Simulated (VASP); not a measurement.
Set up this calculation in VASP 6.6.1, as the native input.

```
Task                   : single point
Functional             : PBE
Potentials or basis    : VASP PAW PBE potentials, release 64 (Si, Se)
Cutoff                 : 520 eV
k mesh                 : 12 × 12 × 10
Occupations            : gaussian, width 0.1 eV
Spin                   : no spin polarisation
Dipole correction      : no
Further INCAR settings : ALGO = Normal; EDIFF = 1e-07; NBANDS = 22
```

The structure of Si5Se lies in POSCAR:

```
Si5Se
1.0
    5.0466509133      0.0000000027      0.0000000000
   -2.5233254590      4.3705278936      0.0000000000
    0.0000000000      0.0000000000      4.5577862333
Si Se
5 1
Direct
    0.0000000000      0.5000000000      0.5000000000
    0.3333333333      0.6666666667      0.0000000000
    0.6666666667      0.3333333333      0.0000000000
    0.5000000000      0.0000000000      0.5000000000
    0.5000000000      0.5000000000      0.5000000000
    0.0000000000      0.0000000000      0.0000000000
```

The cell was generated, and may not be a known phase.

These files were run (other wordings do the same):

INCAR

```
SYSTEM = Si5Se
ALGO = Normal
EDIFF = 1E-7
ENCUT = 520
GGA = PE
ISIF = 2
ISMEAR = 0
LASPH = .True.
LCHARG = .False.
LREAL = .False.
LWAVE = .False.
NBANDS = 22
NELM = 60
PREC = Accurate
SIGMA = 0.1
```

KPOINTS

```
k-points
0
Gamma
  12 12 10
  0 0 0
```

Potentials or basis: VASP PAW PBE potentials, release 64 (Si, Se).

Run with:

```bash
$ cat potpaw_PBE.64/Si/POTCAR potpaw_PBE.64/Se/POTCAR > POTCAR
$ mpirun -np 1 vasp_std > vasp.out
```

Results of the run:

The pressure is 0.0 GPa and the band gap on the k mesh is zero (bands 13 and 14 overlap by 4.44 eV).

Run time: 7.5 min on 1 thread of Intel Xeon 8259CL (shared host), peak memory 0.37 GiB.
